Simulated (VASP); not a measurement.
# Dy (Fm-3m) in VASP: single point with PBE

Aim: the single point of Dy with PBE.

Everything below comes from runs of VASP 6.6.1. Logs are shortened: lines on timing, memory, paths and dates and some standing lists are left out, and cuts for length are marked.

### 1 The cell of the first run

Symmetry: Fm-3m, No. 225, cubic system. The conventional cell has a = 4.961 Å, b = 4.961 Å, c = 4.961 Å, α = 90.00°, β = 90.00°, γ = 90.00°. Within 4.6 Å of Dy (site symmetry m-3m) lie 12 Dy at 3.51 Å.

This isn't the form of Dy at room conditions, which is hcp.

### 2 Single point, PBE

Contents of INCAR:

```
  ALGO = All
  EDIFF = 1E-6
  ENCUT = 690
  GGA = PE
  GGA_COMPAT = F
  ISEARCH = 1
  ISIF = 2
  ISMEAR = -1
  KPAR = 4
  LASPH = T
  LCHARG = F
  LMAXMIX = 6
  LREAL = F
  LWAVE = F
  NBANDS = 16
  NELM = 300
  PREC = Accurate
  SIGMA = 0.06122561905347299
```

Contents of KPOINTS:

```
k-points
0
Gamma
  37 37 37
```

Contents of POSCAR:

```
Dy
1.0
    0.0000000000      2.4804687481      2.4804687481
    2.4804687481      0.0000000000      2.4804687481
    2.4804687481      2.4804687481      0.0000000000
Dy
1
Direct
    0.0000000000      0.0000000000      0.0000000000
```

Potentials or basis: VASP PAW PBE potentials, release 64 (Dy).

Launch:

```console
$ cat potpaw_PBE.64/Dy/POTCAR > POTCAR
$ mpirun -np 4 vasp_std > vasp.out
```

OUTCAR:

```text
EDIFF = 1E-6
   ENCUT = 690
   GGA = PE
   ISIF = 2
   ISMEAR = -1
   LASPH = T
   LREAL = F
   NELM = 300
   PREC = Accurate

 ion  position               nearest neighbor table
   1  0.000  0.000  0.000-

  LATTYP: Found a face centered cubic cell.
 ALAT       =     4.9609374962

  Lattice vectors:

 A1 = (   0.0000000000,   2.4804687481,   2.4804687481)
 A2 = (   2.4804687481,   0.0000000000,   2.4804687481)
 A3 = (   2.4804687481,   2.4804687481,   0.0000000000)

Analysis of symmetry for initial positions (statically):
=====================================================================
 Subroutine PRICEL returns:
 Original cell was already a primitive cell.

 Routine SETGRP: Setting up the symmetry group for a
 face centered cubic supercell.

 Subroutine GETGRP returns: Found 48 space group operations
 (whereof 48 operations were pure point group operations)
 out of a pool of 48 trial point group operations.

The static configuration has the point symmetry O_h .

Analysis of symmetry for dynamics (positions and initial velocities):
=====================================================================
 Subroutine PRICEL returns:
 Original cell was already a primitive cell.

 Routine SETGRP: Setting up the symmetry group for a
 face centered cubic supercell.

 Subroutine GETGRP returns: Found 48 space group operations
 (whereof 48 operations were pure point group operations)
 out of a pool of 48 trial point group operations.

The dynamic configuration has the point symmetry O_h .

 Subroutine INISYM returns: Found 48 space group operations
 (whereof 48 operations are pure point group operations),
 and found     1 'primitive' translations

----------------------------------------------------------------------------------------

                                     Primitive cell

  volume of cell :      30.5233

  direct lattice vectors                    reciprocal lattice vectors
     0.000000000  2.480468748  2.480468748    -0.201574803  0.201574803  0.201574803
     2.480468748  0.000000000  2.480468748     0.201574803 -0.201574803  0.201574803
     2.480468748  2.480468748  0.000000000     0.201574803  0.201574803 -0.201574803

  length of vectors
     3.507912545  3.507912545  3.507912545     0.349137801  0.349137801  0.349137801

  position of ions in fractional coordinates (direct lattice)
     0.000000000  0.000000000  0.000000000

  ion indices of the primitive-cell ions
[... 71 lines left out ...]
   LASPH  =      T    aspherical Exc in radial PAW
   ENCUT  =  690.0 eV  50.71 Ry    7.12 a.u.   7.51  7.51  7.51*2*pi/ulx,y,z
   NELM   =    300;   NELMIN=  2; NELMDL= -5     # of ELM steps
   EDIFF  = 0.1E-05   stopping-criterion for ELM
   LREAL  =      F    real-space projection
   EDIFFG = 0.1E-04   stopping-criterion for IOM
   NSW    =      0    number of steps for IOM
   IBRION =     -1    ionic relax: 0-MD 1-quasi-New 2-CG
   NFREE  =      0    steps in history (QN), initial steepest desc. (CG)
   ISIF   =      2    stress and relaxation
   ISYM   =      2    0-nonsym 1-usesym 2-fastsym
   POTIM  = 0.5000    time-step for ionic-motion
   TEBEG  =    0.0;   TEEND  =   0.0 temperature during run
   PSTRESS=    0.0 pullay stress
   NELECT =      20.0000    total number of electrons
   NUPDOWN=      -1.0000    fix difference up-down
   EMIN   =  10.00;   EMAX   =-10.00  energy-range for DOS
   EFERMI =   0.00;   METHOD = LEGACY
   ISMEAR =    -1;   SIGMA  =   0.06  broadening in eV -4-tet -1-fermi 0-gaus
   EFERMI_NEDOS =   21; number of points for ismear=-14 and -15
   IALGO  =     58    algorithm
   IMIX   =      4    mixing-type and parameters
     AMIX     =   0.40;   BMIX     =  1.00
     AMIX_MAG =   1.60;   BMIX_MAG =  1.00
  volume/ion in A,a.u.               =      30.52       205.98
  Fermi-wavevector in a.u.,A,eV,Ry     =   1.421918  2.687034 27.508931  2.021849
  Thomas-Fermi vector in A             =   2.542676
   LORBIT       =      0    0 simple, 1 ext, 2 COOP (PROOUT), +10 PAW based schemes
   GGA     = PE    functional components
   LHFCALC =     F    Hartree Fock is set to
   AEXX    =    0.0000 exact exchange contribution
   IVDW    =     0    specifies the selected vdW correction
   LEPSILON=     F    determine dielectric tensor
   LRPA    =     F    only Hartree local field effects (RPA)
 non-spin polarized calculation
  energy-cutoff  :      690.00
  volume of cell :       30.52
 maximum number of plane-waves:      1283
 NGX is ok and might be reduce to    30

 number of electron      20.0000003 magnetization

 Free energy of the ion-electron system (eV)
  ---------------------------------------------------
  ext. energy  EPLUGINS =         0.00000000
  ---------------------------------------------------
  free energy    TOTEN  =        -4.21714991 eV

  energy without entropy =       -3.83682554  energy(sigma->0) =       -4.02698773

 E-fermi :   2.6479     XC(G=0): -10.2444

 val. band max:        2.6500935345   @ k =  -0.4595   0.4324   0.0270
 cond. band min:       2.6495183625   @ k =  -0.2973   0.2973   0.0000
 fundamental gap:     -0.0005751720
 Fermi energy:         2.6478923102

 k-point     1 :       0.0000    0.0000    0.0000
  band No.  band energies     occupation
      1     -42.3719      2.00000
      2     -18.2124      2.00000
      3     -18.2124      2.00000
      4     -18.2124      2.00000
      5      -2.0330      2.00000
      6       2.3765      1.97741
[... 433 lines left out ...]
      3     -18.2356      2.00000
      4     -18.2279      2.00000
      5      -1.5496      2.00000
      6       2.3739      1.97831
[... 8 lines left out ...]
     15       5.7350      0.00000
     16       7.7229      0.00000

 [... further k-points ...]

------------------------ aborting loop because EDIFF is reached ----------------------------------------

  FORCE on cell =-STRESS in cart. coord.  units (eV):
  Direction    XX          YY          ZZ          XY          YZ          ZX
  --------------------------------------------------------------------------------------
  -------------------------------------------------------------------------------------
  Total        0.1808674      0.1808674      0.1808674     -0.0000000      0.0000000      0.0000000
  in kB        9.4937897      9.4937897      9.4937897     -0.0000000      0.0000000      0.0000000
  external PRESSURE =       9.4937897 kB  Pullay stress =       0.0000000 kB

 VOLUME and BASIS-vectors are now :
 -----------------------------------------------------------------------------
  energy-cutoff  :      690.00
  volume of cell :       30.52
      direct lattice vectors                 reciprocal lattice vectors
     0.000000000  2.480468748  2.480468748    -0.201574803  0.201574803  0.201574803
     2.480468748  0.000000000  2.480468748     0.201574803 -0.201574803  0.201574803
     2.480468748  2.480468748  0.000000000     0.201574803  0.201574803 -0.201574803

 POSITION                                       TOTAL-FORCE (eV/Angst)
 -----------------------------------------------------------------------------------
      0.00000      0.00000      0.00000         0.000000      0.000000     -0.000000
 -----------------------------------------------------------------------------------
    total drift:                               -0.000000     -0.000000     -0.000000

  FREE ENERGIE OF THE ION-ELECTRON SYSTEM (eV)
  ---------------------------------------------------
  free  energy   TOTEN  =        -4.2171499108 eV

  energy  without entropy=       -3.8368284399  energy(sigma->0) =       -4.02698918
```

stdout:

```text
POSCAR found type information on POSCAR Dy
 POSCAR found :  1 types and       1 ions
 scaLAPACK will be used
 LDA part: xc-table for (Slater+PW92), standard interpolation
 POSCAR, INCAR and KPOINTS ok, starting setup
[... 70 lines left out ...]
 gam= 0.457 trial= 0.296  step=  0.7206 mean=  0.2961
 gam= 0.629 g(H,U,f)=  0.288E-05 0.286E-06 0.171E-06 ort(H,U,f) = 0.200E-06-0.632E-07-0.647E-07
 gam= 0.629 trial= 0.339  step=  0.7139 mean=  0.3385
 gam= 2.306 g(H,U,f)=  0.324E-05 0.402E-05 0.436E-06 ort(H,U,f) = 0.150E-06-0.427E-06-0.666E-07
 gam= 2.306 trial= 0.376  step=  0.1119 mean=  0.3760
 gam= 0.312 g(H,U,f)=  0.223E-05 0.110E-06 0.675E-07 ort(H,U,f) = 0.103E-05-0.439E-06-0.113E-06
 gam= 0.312 trial= 0.350  step=  0.4039 mean=  0.3496
 final diagonalization occupied
```

It took 13 min on 4 MPI ranks of AMD EPYC 7R43 (Zen 3), shared host; peak memory 1.9 GiB.

What came out:

- Free energy: -4.2171 eV
- Pressure: 0.9 GPa
- Band gap on the k mesh: zero (bands 10 and 11 overlap by 0.12 eV)

Caveat: spin-orbit coupling is left out, which moves the levels of the heavy elements; semilocal functionals describe open f shells poorly, which spoils levels, moments and volumes.
